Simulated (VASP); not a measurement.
# Si3N4 (P6_3/m) in VASP: single point with PBE

Aim: the single point of Si3N4 with PBE.

All numbers are computed with VASP 6.6.1; they aren't measurements. Logs are shortened: lines on timing, memory, paths and dates and some standing lists are left out, and cuts for length are marked.

## (1) The cell of the first run

Symmetry: P6_3/m, No. 176, hexagonal system. Conventional cell: a = 7.614 Å, b = 7.614 Å, c = 2.912 Å, α = 90.00°, β = 90.00°, γ = 120.00°. Within 2.3 Å of Si (site symmetry m) lie 4 N at 1.73 to 1.74 Å. Within 2.3 Å of N (site symmetry -6) lie 3 Si at 1.73 Å. Within 2.3 Å of N (site symmetry m) lie 3 Si at 1.74 Å.

## (2) Single point, PBE

INCAR reads:

```
PREC = Accurate
ENCUT = 520
EDIFF = 1E-7
ISMEAR = -1
SIGMA = 0.02
LREAL = False
LASPH = True
NELM = 100
ALGO = Normal
ISIF = 2
LWAVE = False
LCHARG = False
GGA = PE
NBANDS = 45
```

KPOINTS reads:

```
regular mesh
0
Gamma
  4 4 9
```

POSCAR reads:

```
Si3N4
1.0
    7.6140000000      0.0000000000      0.0000000000
   -3.8070000000      6.5939174244      0.0000000000
    0.0000000000      0.0000000000      2.9123000000
Si N
6 8
Direct
    0.1739651381      0.7678529185      0.2500000000
    0.4061122196      0.1739651381      0.7500000000
    0.2321470815      0.4061122196      0.2500000000
    0.8260348619      0.2321470815      0.7500000000
    0.5938877804      0.8260348619      0.2500000000
    0.7678529185      0.5938877804      0.7500000000
    0.3333333333      0.6666666667      0.2500000000
    0.6666666667      0.3333333333      0.7500000000
    0.3297582734      0.0299120081      0.2500000000
    0.2998462654      0.3297582734      0.7500000000
    0.9700879919      0.2998462654      0.2500000000
    0.6702417266      0.9700879919      0.7500000000
    0.7001537346      0.6702417266      0.2500000000
    0.0299120081      0.7001537346      0.7500000000
```

Potentials or basis: VASP PAW PBE potentials, release 64 (Si, N).

Started as:

```bash
$ cat potpaw_PBE.64/Si/POTCAR potpaw_PBE.64/N/POTCAR > POTCAR
$ mpirun -np 1 vasp_std > vasp.out
```

OUTCAR:

```text
PREC = Accurate
   ENCUT = 520
   EDIFF = 1E-7
   ISMEAR = -1
   LREAL = False
   LASPH = True
   NELM = 100
   ISIF = 2
   GGA = PE

 ion  position               nearest neighbor table
   1  0.174  0.768  0.250-   7 1.73   9 1.74  14 1.74  14 1.74   3 3.00   5 3.00   2 3.06   2 3.06
                             6 3.06   6 3.06
   2  0.406  0.174  0.750-   8 1.73  10 1.74   9 1.74   9 1.74   6 3.00   4 3.00   1 3.06   1 3.06
                             3 3.06   3 3.06
   3  0.232  0.406  0.250-   7 1.73  11 1.74  10 1.74  10 1.74   5 3.00   1 3.00   2 3.06   2 3.06
                             4 3.06   4 3.06
   4  0.826  0.232  0.750-   8 1.73  12 1.74  11 1.74  11 1.74   6 3.00   2 3.00   5 3.06   5 3.06
                             3 3.06   3 3.06
   5  0.594  0.826  0.250-   7 1.73  13 1.74  12 1.74  12 1.74   3 3.00   1 3.00   4 3.06   4 3.06
                             6 3.06   6 3.06
   6  0.768  0.594  0.750-   8 1.73  14 1.74  13 1.74  13 1.74   2 3.00   4 3.00   5 3.06   5 3.06
                             1 3.06   1 3.06
   7  0.333  0.667  0.250-   1 1.73   5 1.73   3 1.73
   8  0.667  0.333  0.750-   4 1.73   2 1.73   6 1.73
   9  0.330  0.030  0.250-   1 1.74   2 1.74   2 1.74
  10  0.300  0.330  0.750-   2 1.74   3 1.74   3 1.74
  11  0.970  0.300  0.250-   3 1.74   4 1.74   4 1.74
  12  0.670  0.970  0.750-   4 1.74   5 1.74   5 1.74
  13  0.700  0.670  0.250-   5 1.74   6 1.74   6 1.74
  14  0.030  0.700  0.750-   6 1.74   1 1.74   1 1.74

  LATTYP: Found a hexagonal cell.
 ALAT       =     7.6140000000
 C/A-ratio  =     0.3824927765

  Lattice vectors:

 A1 = (   7.6140000000,   0.0000000000,   0.0000000000)
 A2 = (  -3.8070000000,   6.5939174244,   0.0000000000)
 A3 = (   0.0000000000,   0.0000000000,   2.9123000000)

Analysis of symmetry for initial positions (statically):
=====================================================================
 Subroutine PRICEL returns:
 Original cell was already a primitive cell.

 Routine SETGRP: Setting up the symmetry group for a
 hexagonal supercell.

 Subroutine GETGRP returns: Found 12 space group operations
 (whereof  6 operations were pure point group operations)
 out of a pool of 24 trial point group operations.

The static configuration has the point symmetry S_6 .
 The point group associated with its full space group is C_6h.

Analysis of symmetry for dynamics (positions and initial velocities):
=====================================================================
 Subroutine PRICEL returns:
 Original cell was already a primitive cell.

 Routine SETGRP: Setting up the symmetry group for a
 hexagonal supercell.

 Subroutine GETGRP returns: Found 12 space group operations
 (whereof  6 operations were pure point group operations)
 out of a pool of 24 trial point group operations.

The dynamic configuration has the point symmetry S_6 .
 The point group associated with its full space group is C_6h.

 Subroutine INISYM returns: Found 12 space group operations
 (whereof  6 operations are pure point group operations),
 and found     1 'primitive' translations

----------------------------------------------------------------------------------------

                                     Primitive cell

  volume of cell :     146.2152

  direct lattice vectors                    reciprocal lattice vectors
     7.614000000  0.000000000  0.000000000     0.131337011  0.075827459  0.000000000
    -3.807000000  6.593917424  0.000000000     0.000000000  0.151654917  0.000000000
     0.000000000  0.000000000  2.912300000     0.000000000  0.000000000  0.343371219

  length of vectors
     7.614000000  7.614000000  2.912300000     0.151654917  0.151654917  0.343371219

  position of ions in fractional coordinates (direct lattice)
     0.173965138  0.767852918  0.250000000
     0.406112220  0.173965138  0.750000000
     0.232147082  0.406112220  0.250000000
     0.826034862  0.232147082  0.750000000
     0.593887780  0.826034862  0.250000000
     0.767852918  0.593887780  0.750000000
     0.333333333  0.666666667  0.250000000
     0.666666667  0.333333333  0.750000000
     0.329758273  0.029912008  0.250000000
     0.299846265  0.329758273  0.750000000
     0.970087992  0.299846265  0.250000000
     0.670241727  0.970087992  0.750000000
     0.700153735  0.670241727  0.250000000
     0.029912008  0.700153735  0.750000000

  ion indices of the primitive-cell ions
   primitive index   ion index
                 1           1
                 2           2
                 3           3
                 4           4
                 5           5
                 6           6
                 7           7
                 8           8
                 9           9
                10          10
                11          11
                12          12
                13          13
                14          14

----------------------------------------------------------------------------------------

 KPOINTS: regular mesh

Automatic generation of k-mesh.
 Grid dimensions read from file:
 generate k-points for:    4    4    9

 Generating k-lattice:

  Cartesian coordinates                     Fractional coordinates (reciprocal lattice)
     0.032834253  0.018956865  0.000000000     0.250000000  0.000000000  0.000000000
     0.000000000  0.037913729  0.000000000     0.000000000  0.250000000  0.000000000
     0.000000000  0.000000000  0.038152358     0.000000000  0.000000000  0.111111111

  Length of vectors
     0.037913729  0.037913729  0.038152358

  Shift w.r.t. Gamma in fractional coordinates (k-lattice)
     0.000000000  0.000000000  0.000000000

 Subroutine IBZKPT returns following result:
 ===========================================

 Found     20 irreducible k-points:

 Following reciprocal coordinates:
            Coordinates               Weight
  0.000000  0.000000  0.000000      1.000000
  0.250000 -0.000000  0.000000      6.000000
  0.500000 -0.000000  0.000000      3.000000
  0.250000  0.250000  0.000000      6.000000
  0.000000  0.000000  0.111111      2.000000
  0.250000 -0.000000  0.111111     12.000000
[... 12 lines left out ...]
  0.500000 -0.000000  0.444444      6.000000
  0.250000  0.250000  0.444444     12.000000
   k-points           NKPTS =     20   k-points in BZ     NKDIM =     20   number of bands    NBANDS=     45
   number of dos      NEDOS =    301   number of ions     NIONS =     14
   total plane-waves  NPLWV =  86400
   dimension x,y,z NGX =    60 NGY =   60 NGZ =   24
   dimension x,y,z NGXF=   120 NGYF=  120 NGZF=   48
   ions per type =               6   8
   NGX,Y,Z   is equivalent  to a cutoff of  13.10, 13.10, 13.70 a.u.
   NGXF,Y,Z  is equivalent  to a cutoff of  26.20, 26.20, 27.40 a.u.
 SYSTEM =  unknown system
   PREC   = accura    normal or accurate (medium, high low for compatibility)
   ISTART =      0    job   : 0-new  1-cont  2-samecut
   ICHARG =      2    charge: 1-file 2-atom 10-const
   ISPIN  =      1    spin polarized calculation?
   LNONCOLLINEAR =      F non collinear calculations
   LSORBIT =      F    spin-orbit coupling
   LASPH  =      T    aspherical Exc in radial PAW
   ENCUT  =  520.0 eV  38.22 Ry    6.18 a.u.  14.16 14.16  5.41*2*pi/ulx,y,z
   NELM   =    100;   NELMIN=  2; NELMDL= -5     # of ELM steps
   EDIFF  = 0.1E-06   stopping-criterion for ELM
   LREAL  =      F    real-space projection
   EDIFFG = 0.1E-05   stopping-criterion for IOM
   NSW    =      0    number of steps for IOM
   IBRION =     -1    ionic relax: 0-MD 1-quasi-New 2-CG
   NFREE  =      0    steps in history (QN), initial steepest desc. (CG)
   ISIF   =      2    stress and relaxation
   ISYM   =      2    0-nonsym 1-usesym 2-fastsym
   POTIM  = 0.5000    time-step for ionic-motion
   TEBEG  =    0.0;   TEEND  =   0.0 temperature during run
   PSTRESS=    0.0 pullay stress
   NELECT =      64.0000    total number of electrons
   NUPDOWN=      -1.0000    fix difference up-down
   EMIN   =  10.00;   EMAX   =-10.00  energy-range for DOS
   EFERMI =   0.00;   METHOD = LEGACY
   ISMEAR =    -1;   SIGMA  =   0.02  broadening in eV -4-tet -1-fermi 0-gaus
   EFERMI_NEDOS =   21; number of points for ismear=-14 and -15
   IALGO  =     38    algorithm
   IMIX   =      4    mixing-type and parameters
     AMIX     =   0.40;   BMIX     =  1.00
     AMIX_MAG =   1.60;   BMIX_MAG =  1.00
  volume/ion in A,a.u.               =      10.44        70.48
  Fermi-wavevector in a.u.,A,eV,Ry     =   1.242999  2.348927 21.021622  1.545046
  Thomas-Fermi vector in A             =   2.377329
   LORBIT       =      0    0 simple, 1 ext, 2 COOP (PROOUT), +10 PAW based schemes
   GGA     = PE    functional components
[... 5 lines left out ...]
 non-spin polarized calculation
  energy-cutoff  :      520.00
  volume of cell :      146.22
 maximum number of plane-waves:      3971
 NGX is ok and might be reduce to    60

 number of electron      63.9999992 magnetization

 Free energy of the ion-electron system (eV)
  ---------------------------------------------------
  ext. energy  EPLUGINS =         0.00000000
  ---------------------------------------------------
  free energy    TOTEN  =      -114.51205842 eV

  energy without entropy =     -114.51205842  energy(sigma->0) =     -114.51205842

 E-fermi :   7.1625     XC(G=0): -10.7887

 val. band max:        6.7004566198   @ k =   0.0000   0.0000   0.2222
 cond. band min:      11.0170963030   @ k =   0.0000   0.0000   0.0000
 fundamental gap:      4.3166396832
 Fermi energy:         7.1624505129

 k-point     1 :       0.0000    0.0000    0.0000
  band No.  band energies     occupation
      1     -11.4690      2.00000
      2     -10.0132      2.00000
      3     -10.0132      2.00000
      4      -9.3735      2.00000
      5      -9.2428      2.00000
      6      -9.2428      2.00000
[... 929 lines left out ...]
     43      14.3492      0.00000
     44      14.4762      0.00000
 [bands above 44 left out]

------------------------ aborting loop because EDIFF is reached ----------------------------------------

  FORCE on cell =-STRESS in cart. coord.  units (eV):
  Direction    XX          YY          ZZ          XY          YZ          ZX
  --------------------------------------------------------------------------------------
  -------------------------------------------------------------------------------------
  Total        3.7976345      3.7976345      3.3845078      0.0000001     -0.0000000      0.0000000
  in kB       41.6132144     41.6132144     37.0863088      0.0000006     -0.0000000      0.0000000
  external PRESSURE =      40.1042458 kB  Pullay stress =       0.0000000 kB

 VOLUME and BASIS-vectors are now :
 -----------------------------------------------------------------------------
  energy-cutoff  :      520.00
  volume of cell :      146.22
      direct lattice vectors                 reciprocal lattice vectors
     7.614000000  0.000000000  0.000000000     0.131337011  0.075827459  0.000000000
    -3.807000000  6.593917424  0.000000000     0.000000000  0.151654917  0.000000000
     0.000000000  0.000000000  2.912300000     0.000000000  0.000000000  0.343371219

 POSITION                                       TOTAL-FORCE (eV/Angst)
 -----------------------------------------------------------------------------------
     -1.59865      5.06316      0.72808         0.001051      0.003498     -0.000000
      2.42985      1.14711      2.18423        -0.002504      0.002659     -0.000000
      0.22150      2.67787      0.72808        -0.003555     -0.000839     -0.000000
      5.40565      1.53076      2.18423        -0.001051     -0.003498      0.000000
      1.37715      5.44681      0.72808         0.002504     -0.002659      0.000000
      3.58550      3.91605      2.18423         0.003555      0.000839     -0.000000
     -0.00000      4.39594      0.72808        -0.000000      0.000000      0.000000
      3.80700      2.19797      2.18423        -0.000000      0.000000      0.000000
      2.39690      0.19724      0.72808        -0.001606     -0.001621     -0.000000
      1.02764      2.17440      2.18423         0.000601     -0.002201      0.000000
      6.24474      1.97716      0.72808         0.002207     -0.000580     -0.000000
      1.41010      6.39668      2.18423         0.001606      0.001621      0.000000
      2.77936      4.41952      0.72808        -0.000601      0.002201      0.000000
     -2.43774      4.61676      2.18423        -0.002207      0.000580     -0.000000
 -----------------------------------------------------------------------------------
    total drift:                                0.000000     -0.000000     -0.000000

  FREE ENERGIE OF THE ION-ELECTRON SYSTEM (eV)
  ---------------------------------------------------
  free  energy   TOTEN  =      -114.5120584169 eV

  energy  without entropy=     -114.5120584169  energy(sigma->0) =     -114.51205842
```

Run time: 1.7 min. Hardware: 1 thread of AMD EPYC 9R45 (Zen 5), shared host; peak memory 0.27 GiB.

What came out:

| Property | Result |
| --- | --- |
| Free energy | -114.5121 eV |
| Pressure | 4.0 GPa |
| Largest force | 0.004 eV/Å |
| Band gap on the k mesh | 4.32 eV (least direct gap 4.50 eV) |

Forces in eV/Å, atoms in the order of the input:
```
Si   0.001  0.003  0.000
Si  -0.003  0.003  0.000
Si  -0.004 -0.001  0.000
Si  -0.001 -0.003  0.000
Si   0.003 -0.003  0.000
Si   0.004  0.001  0.000
N    0.000  0.000  0.000
N    0.000  0.000  0.000
N   -0.002 -0.002  0.000
N    0.001 -0.002  0.000
N    0.002 -0.001  0.000
N    0.002  0.002  0.000
N   -0.001  0.002  0.000
N   -0.002  0.001  0.000
```

Caveat: the cell stands under pressure.
